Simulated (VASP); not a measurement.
## Te2MoH: single point with PBE+D3(BJ)

Te2MoH, a slab with vacuum:

```xyz
4
Lattice="3.5046 0.0000 0.0000 -1.7523 3.0351 0.0000 0.0000 0.0000 20.7332" Properties=species:S:1:pos:R:3 pbc="T T T"
Mo    0.0000    0.0000    5.8166
Te    0.0000    2.0234    7.6332
Te    0.0000    2.0234    4.0000
H     0.0000    3.0351   10.1332
```

```
Program                : VASP 6.6.1
Task                   : single point
Functional             : PBE
Dispersion             : D3(BJ)
Potentials or basis    : VASP PAW PBE potentials, release 64 (Mo_sv, Te, H)
Cutoff                 : 400 eV
k mesh                 : 9 × 9 × 1
Occupations            : gaussian, width 0.05 eV
Spin                   : collinear spin
Starting moments       : [0.0, 0.0, 0.0, 1.0] μB
Dipole correction      : yes
Further INCAR settings : ALGO = Normal; EDIFF = 1e-06; NBANDS = 26; NELMDL = -8
```

```json
{"Largest force": "0.154 eV/Å", "Band gap on the k mesh": "0.97 eV (least direct gap 1.15 eV)", "Net moment": "1.00 μB per cell", "Site moments": "Mo +0.08; Te +0.04, -0.00; H +0.34 μB", "Valence electrons inside the program's atomic spheres": "Mo 12.39; Te 3.42, 3.43; H 0.39", "Dispersion energy per atom": "-0.322 eV"}
```

Forces on the atoms (eV/Å):
```
Mo   0.000 -0.038  0.031
Te   0.000  0.029  0.140
Te   0.000 -0.002 -0.017
H    0.000  0.010 -0.154
```

Levels at points of the mesh, in eV from the valence-band top:
Spin up:
| k point | band 11 | band 12 | band 13 | band 14 | band 15 | band 16 | band 17 | band 18 |
| --- | --- | --- | --- | --- | --- | --- | --- | --- |
| (0.00, 0.00, 0.00) | -1.23 | -0.87 | -0.86 | -0.14 | 3.16 | 3.17 | 3.45 | 3.45 |
Spin down:
```
           k point  band 11  band 12  band 13  band 14  band 15  band 16
(0.00, 0.00, 0.00)    -0.82    -0.81    -0.72     1.70     3.20     3.20
```

Run time: 10 min on 1 thread of Intel Xeon 8259CL, with other jobs on the host, peak memory 0.44 GiB.

Caveat: spin-orbit coupling is left out, which moves the levels of the heavy elements.
